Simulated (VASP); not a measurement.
Runs of VASP 6.6.1 on BaO. The structure is that of space group Fm-3m (No. 225), or close to it. The cells are those of the table. 

```tsv
task	potentials or basis	cell	cutoff (eV)	gap on the mesh (eV)	pressure (GPa)
electric field gradients	VASP PAW LDA potentials, release 64 (Ba_sv, O)	a = 3.850 Å, angles 60.0°, 2 atoms	520	1.62	(a)
electric field gradients	VASP PAW LDA potentials, release 64 (Ba_sv, O)	a = 3.889 Å, angles 60.0°, 2 atoms	520	1.75	(b)
electric field gradients	VASP PAW LDA potentials, release 64 (Ba_sv, O_h)	a = 3.928, b = 3.928, c = 3.889 Å, angles 60.3, 60.3, 59.3°, 2 atoms	1000	1.76	-2.3
electric field gradients	VASP PAW LDA potentials, release 64 (Ba_sv, O)	a = 3.928 Å, angles 60.0°, 2 atoms	520	1.86	-3.1
electric field gradients	VASP PAW LDA potentials, release 64 (Ba_sv, O_h)	a = 3.909, b = 3.909, c = 3.889 Å, angles 60.2, 60.2, 59.7°, 2 atoms	1000	1.75	-1.6
single point	VASP PAW LDA potentials, release 64 (Ba_sv, O)	a = 3.965 Å, angles 60.0°, 2 atoms	600	(d)	-5.1
electric field gradients	VASP PAW LDA potentials, release 64 (Ba_sv, O)	a = 3.810 Å, angles 60.0°, 2 atoms	520	1.48	(c)
```

Alike in all rows: level LDA; no spin polarisation; k mesh 8 × 8 × 8; smearing fermi-dirac 0.02 eV.

Problem. Estimate the missing entries.

Solution. (a) 1.7; (b) -0.9; (c) 4.8; (d) 1.95.

Caveats: spin-orbit coupling is left out, which moves the levels of the heavy elements; the cell stands under tension (at least some runs); the cell stands under pressure (at least some runs).

A k mesh can miss the band edges, and the runs leave out spin-orbit coupling on Ba.

Timing: 7 timed runs behind this (inputs of 2 atoms) took 22 s to 2.2 min of wall time each (median 28 s), on one MPI rank of Intel Xeon Platinum 8259CL (Skylake/Cascade Lake) or Intel Xeon Platinum 8375C (Ice Lake). Among them: LDA single point, 22 s. Launch command: `mpirun -np 1 vasp_std > vasp.out`. The hosts were shared, so the times are rough.
